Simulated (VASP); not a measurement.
# BAs in VASP: single point with HSE06

Aim: the single point of BAs with HSE06.

All numbers are computed with VASP 6.6.1; they aren't measurements. Logs are shortened: lines on timing, memory, paths and dates and some standing lists are left out, and cuts for length are marked.

**1. The cell of the first run**

The cell holds a slab with vacuum, 2 atoms: a = 3.318 Å, b = 3.318 Å, c = 22.780 Å, α = 90.00°, β = 90.00°, γ = 120.00°.

**2. Single point, HSE06**

The input, POSCAR:

```
BAs
1.0
    3.3177262332      0.0000000000      0.0000000000
   -1.6588631166      2.8732352007      0.0000000000
    0.0000000000      0.0000000000     22.7800000000
B As
1 1
Direct
    0.3333333333      0.6666666667      0.3324734379
    0.6666666667      0.3333333333      0.3331780392
```

The input, INCAR.step1:

```
SYSTEM = BAs
  PREC = Accurate
  ENCUT = 420
  EDIFF = 1E-5
  ISMEAR = 0
  SIGMA = 0.04
  LREAL = .FALSE.
  LASPH = .TRUE.
  NELM = 120
  ALGO = Normal
  ISIF = 2
  LWAVE = .TRUE.
  LCHARG = .FALSE.
  LDIPOL = .TRUE.
  IDIPOL = 3
  DIPOL = 0.5 0.5 0.333
  NBANDS = 11
  GGA = PE
  GGA_COMPAT = .FALSE.
  NELMDL = -8
```

The input, INCAR.step2:

```
SYSTEM = BAs
  PREC = Accurate
  ENCUT = 420
  EDIFF = 1E-6
  ISMEAR = 0
  SIGMA = 0.04
  LREAL = .FALSE.
  LASPH = .TRUE.
  NELM = 120
  ALGO = Normal
  ISIF = 2
  LWAVE = .FALSE.
  LCHARG = .FALSE.
  LDIPOL = .TRUE.
  IDIPOL = 3
  DIPOL = 0.5 0.5 0.333
  GGA = PE
  LHFCALC = .TRUE.
  HFSCREEN = 0.2079
  PRECFOCK = Normal
  NBANDS = 11
  ISTART = 1
  GGA_COMPAT = .FALSE.
```

The input, KPOINTS:

```
Automatic mesh
0
G
  6 6 1
  0 0 0
```

Potentials or basis: VASP PAW PBE potentials, release 64 (B, As).

Run with:

```bash
cat potpaw_PBE.64/B/POTCAR potpaw_PBE.64/As/POTCAR > POTCAR
cp INCAR.step1 INCAR
mpirun -np 1 vasp_std > vasp.out
cp INCAR.step2 INCAR
mpirun -np 1 vasp_std > vasp.out
```

OUTCAR:

```text
SYSTEM = BAs
   PREC = Accurate
   ENCUT = 420
   EDIFF = 1E-6
   ISMEAR = 0
   LREAL = .FALSE.
   LASPH = .TRUE.
   NELM = 120
   ISIF = 2
   GGA = PE
   LHFCALC = .TRUE.
   HFSCREEN = 0.2079
   PRECFOCK = Normal
   ISTART = 1

 ion  position               nearest neighbor table
   1  0.333  0.667  0.332-   2 1.92   2 1.92   2 1.92
   2  0.667  0.333  0.333-   1 1.92   1 1.92   1 1.92

  LATTYP: Found a hexagonal cell.
 ALAT       =     3.3177262332
 C/A-ratio  =     6.8661481987

  Lattice vectors:

 A1 = (   3.3177262332,   0.0000000000,   0.0000000000)
 A2 = (  -1.6588631166,   2.8732352007,   0.0000000000)
 A3 = (   0.0000000000,   0.0000000000,  22.7800000000)

Analysis of symmetry for initial positions (statically):
=====================================================================
 Subroutine PRICEL returns:
 Original cell was already a primitive cell.

 Routine SETGRP: Setting up the symmetry group for a
 hexagonal supercell.

 Subroutine GETGRP returns: Found  6 space group operations
 (whereof  6 operations were pure point group operations)
 out of a pool of 24 trial point group operations.

The static configuration has the point symmetry C_3v.

Analysis of symmetry for dynamics (positions and initial velocities):
=====================================================================
 Subroutine PRICEL returns:
 Original cell was already a primitive cell.

 Routine SETGRP: Setting up the symmetry group for a
 hexagonal supercell.

 Subroutine GETGRP returns: Found  6 space group operations
 (whereof  6 operations were pure point group operations)
 out of a pool of 24 trial point group operations.

The dynamic configuration has the point symmetry C_3v.

 Subroutine INISYM returns: Found  6 space group operations
 (whereof  6 operations are pure point group operations),
 and found     1 'primitive' translations

----------------------------------------------------------------------------------------

                                     Primitive cell

  volume of cell :     217.1528

  direct lattice vectors                    reciprocal lattice vectors
     3.317726233  0.000000000  0.000000000     0.301411247  0.174019864  0.000000000
    -1.658863117  2.873235201  0.000000000     0.000000000  0.348039729  0.000000000
     0.000000000  0.000000000 22.780000000     0.000000000  0.000000000  0.043898156

  length of vectors
     3.317726233  3.317726233 22.780000000     0.348039729  0.348039729  0.043898156

  position of ions in fractional coordinates (direct lattice)
     0.333333333  0.666666667  0.332473438
     0.666666667  0.333333333  0.333178039

  ion indices of the primitive-cell ions
   primitive index   ion index
                 1           1
                 2           2

----------------------------------------------------------------------------------------

 KPOINTS: Automatic mesh

Automatic generation of k-mesh.
 Grid dimensions read from file:
 generate k-points for:    6    6    1

 Generating k-lattice:

  Cartesian coordinates                     Fractional coordinates (reciprocal lattice)
     0.050235208  0.029003311  0.000000000     0.166666667  0.000000000  0.000000000
     0.000000000  0.058006621  0.000000000     0.000000000  0.166666667  0.000000000
     0.000000000  0.000000000  0.043898156     0.000000000  0.000000000  1.000000000

  Length of vectors
     0.058006621  0.058006621  0.043898156

  Shift w.r.t. Gamma in fractional coordinates (k-lattice)
     0.000000000  0.000000000  0.000000000

 Subroutine IBZKPT returns following result:
 ===========================================

 Found      7 irreducible k-points:

 Following reciprocal coordinates:
            Coordinates               Weight
  0.000000  0.000000  0.000000      1.000000
  0.166667  0.000000  0.000000      6.000000
  0.333333 -0.000000  0.000000      6.000000
  0.500000  0.000000  0.000000      3.000000
  0.166667  0.166667  0.000000      6.000000
  0.333333  0.166667  0.000000     12.000000
  0.333333  0.333333  0.000000      2.000000
   k-points           NKPTS =      7   k-points in BZ     NKDIM =     36   number of bands    NBANDS=     11
   number of dos      NEDOS =    301   number of ions     NIONS =      2
   total plane-waves  NPLWV =  92160
   dimension x,y,z NGX =    24 NGY =   24 NGZ =  160
   dimension x,y,z NGXF=    48 NGYF=   48 NGZF=  320
   ions per type =               1   1
   NGX,Y,Z   is equivalent  to a cutoff of  12.03, 12.03, 11.68 a.u.
   NGXF,Y,Z  is equivalent  to a cutoff of  24.05, 24.05, 23.35 a.u.
 SYSTEM =  BAs
   PREC   = accura    normal or accurate (medium, high low for compatibility)
   ISTART =      1    job   : 0-new  1-cont  2-samecut
   ICHARG =      0    charge: 1-file 2-atom 10-const
   ISPIN  =      1    spin polarized calculation?
   LNONCOLLINEAR =      F non collinear calculations
   LSORBIT =      F    spin-orbit coupling
   LASPH  =      T    aspherical Exc in radial PAW
   ENCUT  =  420.0 eV  30.87 Ry    5.56 a.u.   5.54  5.54 38.07*2*pi/ulx,y,z
   NELM   =    120;   NELMIN=  2; NELMDL=  0     # of ELM steps
   EDIFF  = 0.1E-05   stopping-criterion for ELM
   LREAL  =      F    real-space projection
   EDIFFG = 0.1E-04   stopping-criterion for IOM
   NSW    =      0    number of steps for IOM
   IBRION =     -1    ionic relax: 0-MD 1-quasi-New 2-CG
   NFREE  =      0    steps in history (QN), initial steepest desc. (CG)
   ISIF   =      2    stress and relaxation
   ISYM   =      3    0-nonsym 1-usesym 2-fastsym
   POTIM  = 0.5000    time-step for ionic-motion
   TEBEG  =    0.0;   TEEND  =   0.0 temperature during run
   PSTRESS=    0.0 pullay stress
   NELECT =       8.0000    total number of electrons
   NUPDOWN=      -1.0000    fix difference up-down
   EMIN   =  10.00;   EMAX   =-10.00  energy-range for DOS
   EFERMI =   0.00;   METHOD = LEGACY
   ISMEAR =     0;   SIGMA  =   0.04  broadening in eV -4-tet -1-fermi 0-gaus
   EFERMI_NEDOS =   21; number of points for ismear=-14 and -15
   IALGO  =     38    algorithm
   IMIX   =      1    mixing-type and parameters
     AMIX     =   0.40;   BMIX     =  1.00
     AMIX_MAG =   1.60;   BMIX_MAG =  1.00
  volume/ion in A,a.u.               =     108.58       732.71
  Fermi-wavevector in a.u.,A,eV,Ry     =   0.544732  1.029395  4.037299  0.296733
  Thomas-Fermi vector in A             =   1.573785
   LORBIT       =      0    0 simple, 1 ext, 2 COOP (PROOUT), +10 PAW based schemes
   GGA     = PE    functional components
   LHFCALC =     T    Hartree Fock is set to
   PRECFOCK=normal    Normal, Fast or Accurate (Low or Medium for compatibility)
   ENCUT4O =  -1.0   cutoff for four orbital integrals eV
   NKREDX  =     1    reduce k-point grid by
   NKREDY  =     1    reduce k-point grid by
   NKREDZ  =     1    reduce k-point grid by
   AEXX    =    0.2500 exact exchange contribution
   HFSCREEN=    0.2079 screening length (either q_TF or 0.3 A-1)
   HFSCREENC=   0.2079 screening length for correlation (either q_TF or 0.3 A-1)
   ENCUTFOCK=  -1.0 apply spherical cutoff to Coloumb kernel
   IVDW    =     0    specifies the selected vdW correction
   LEPSILON=     F    determine dielectric tensor
   LRPA    =     F    only Hartree local field effects (RPA)
 non-spin polarized calculation
 Gauss-broadening in eV      SIGMA  =   0.04
  energy-cutoff  :      420.00
  volume of cell :      217.15
 maximum number of plane-waves:      4313
 NGX is ok and might be reduce to    24
  NGX = 18; NGY = 18; NGZ =120

 number of electron       8.0000001 magnetization

 dipolmoment           0.000000      0.000000     -0.000531 electrons x Angstroem

 Free energy of the ion-electron system (eV)
  ---------------------------------------------------
  ext. energy  EPLUGINS =         0.00000000
  ---------------------------------------------------
  free energy    TOTEN  =       -12.34055416 eV

  energy without entropy =      -12.34055416  energy(sigma->0) =      -12.34055416

 E-fermi :  -3.5254     XC(G=0):  -1.5896

 val. band max:       -3.7761279969   @ k =   0.3333   0.3333   0.0000
 cond. band min:      -2.6639117857   @ k =   0.3333   0.3333   0.0000
 fundamental gap:      1.1122162112
 Fermi energy:        -3.5253643049

 k-point     1 :       0.0000    0.0000    0.0000
  band No.  band energies     occupation
      1     -19.5338      2.00000
      2      -8.5442      2.00000
      3      -5.6528      2.00000
      4      -5.6528      2.00000
      5       0.2151      0.00000
      6       1.2166      0.00000
      7       1.4660      0.00000
      8       1.6932      0.00000
      9       2.0159      0.00000
     10       2.0159      0.00000
     11       2.2058      0.00000

 k-point     2 :       0.1667    0.0000    0.0000
  band No.  band energies     occupation
      1     -19.0863      2.00000
      2      -8.0215      2.00000
      3      -7.8383      2.00000
      4      -6.4474      2.00000
      5       0.6982      0.00000
      6       0.9859      0.00000
      7       1.7106      0.00000
      8       1.9772      0.00000
      9       2.6962      0.00000
     10       2.9890      0.00000
     11       3.6589      0.00000

 k-point     3 :       0.3333   -0.0000    0.0000
  band No.  band energies     occupation
      1     -17.8232      2.00000
      2     -11.2961      2.00000
      3      -7.5783      2.00000
      4      -6.5262      2.00000
      5      -0.0161      0.00000
      6       0.3159      0.00000
      7       2.1996      0.00000
      8       3.2184      0.00000
      9       3.4926      0.00000
     10       4.2081      0.00000
     11       4.4916      0.00000

 k-point     4 :       0.5000    0.0000    0.0000
  band No.  band energies     occupation
      1     -16.6307      2.00000
      2     -13.3157      2.00000
      3      -8.0230      2.00000
      4      -5.0381      2.00000
      5      -1.8987      0.00000
      6      -0.3816      0.00000
      7       4.3479      0.00000
      8       4.8930      0.00000
      9       5.4679      0.00000
     10       5.7231      0.00000
     11       6.0028      0.00000

 k-point     5 :       0.1667    0.1667    0.0000
  band No.  band energies     occupation
      1     -18.2228      2.00000
      2     -10.0310      2.00000
      3      -8.0767      2.00000
      4      -7.0010      2.00000
      5       1.3907      0.00000
      6       1.6765      0.00000
      7       2.0081      0.00000
      8       2.7041      0.00000
      9       2.9859      0.00000
     10       3.4681      0.00000
     11       3.6967      0.00000

 k-point     6 :       0.3333    0.1667    0.0000
  band No.  band energies     occupation
      1     -16.7771      2.00000
      2     -12.5532      2.00000
      3      -9.3310      2.00000
      4      -5.1966      2.00000
      5      -1.3321      0.00000
      6       1.8249      0.00000
      7       3.6462      0.00000
      8       4.2077      0.00000
      9       5.0019      0.00000
     10       5.1315      0.00000
     11       5.7477      0.00000

 k-point     7 :       0.3333    0.3333    0.0000
  band No.  band energies     occupation
      1     -15.9976      2.00000
      2     -12.9309      2.00000
      3     -10.7995      2.00000
      4      -3.7761      2.00000
      5      -2.6639      0.00000
      6       3.1884      0.00000
      7       4.1299      0.00000
      8       5.5493      0.00000
      9       6.2039      0.00000
     10       6.6652      0.00000
     11       7.1813      0.00000

------------------------ aborting loop because EDIFF is reached ----------------------------------------

 vacuum level on the upper side and lower side of the slab       (xc-potential included)        -0.004         0.005

  FORCE on cell =-STRESS in cart. coord.  units (eV):
  Direction    XX          YY          ZZ          XY          YZ          ZX
  --------------------------------------------------------------------------------------
  -------------------------------------------------------------------------------------
  Total        1.5349598      1.5349598     -0.0146544      0.0000000     -0.0000000     -0.0000000
  in kB       11.3251025     11.3251025     -0.1081215      0.0000000     -0.0000000     -0.0000000
  external PRESSURE =       7.5140278 kB  Pullay stress =       0.0000000 kB

 VOLUME and BASIS-vectors are now :
 -----------------------------------------------------------------------------
  energy-cutoff  :      420.00
  volume of cell :      217.15
      direct lattice vectors                 reciprocal lattice vectors
     3.317726233  0.000000000  0.000000000     0.301411247  0.174019864  0.000000000
    -1.658863117  2.873235201  0.000000000     0.000000000  0.348039729  0.000000000
     0.000000000  0.000000000 22.780000000     0.000000000  0.000000000  0.043898156

 POSITION                                       TOTAL-FORCE (eV/Angst)
 -----------------------------------------------------------------------------------
     -0.00000      1.91549      7.57374         0.000000      0.000000      0.019403
      1.65886      0.95775      7.58980        -0.000000     -0.000000     -0.019403
 -----------------------------------------------------------------------------------
    total drift:                                0.000000     -0.000000     -0.000102

  FREE ENERGIE OF THE ION-ELECTRON SYSTEM (eV)
  ---------------------------------------------------
  free  energy   TOTEN  =       -12.3405541551 eV

  energy  without entropy=      -12.3405541551  energy(sigma->0) =      -12.34055416

 vacuum level on the upper side and lower side of the slab         1.314         1.324
```

Run time: 6.2 min. Hardware: 1 thread of Intel Xeon 8481C, shared host; peak memory 0.4 GiB.

What came out:

```yaml
Free_energy: -12.3406 eV
Largest_force: 0.019 eV/Å
Band_gap_on_the_k_mesh: 1.11 eV
```

Forces in eV/Å, atoms in the order of the input:
```
B    0.000  0.000  0.019
As   0.000  0.000 -0.019
```

Caveat: the PAW data sets were made with another functional, which shifts forces and pressure a little.
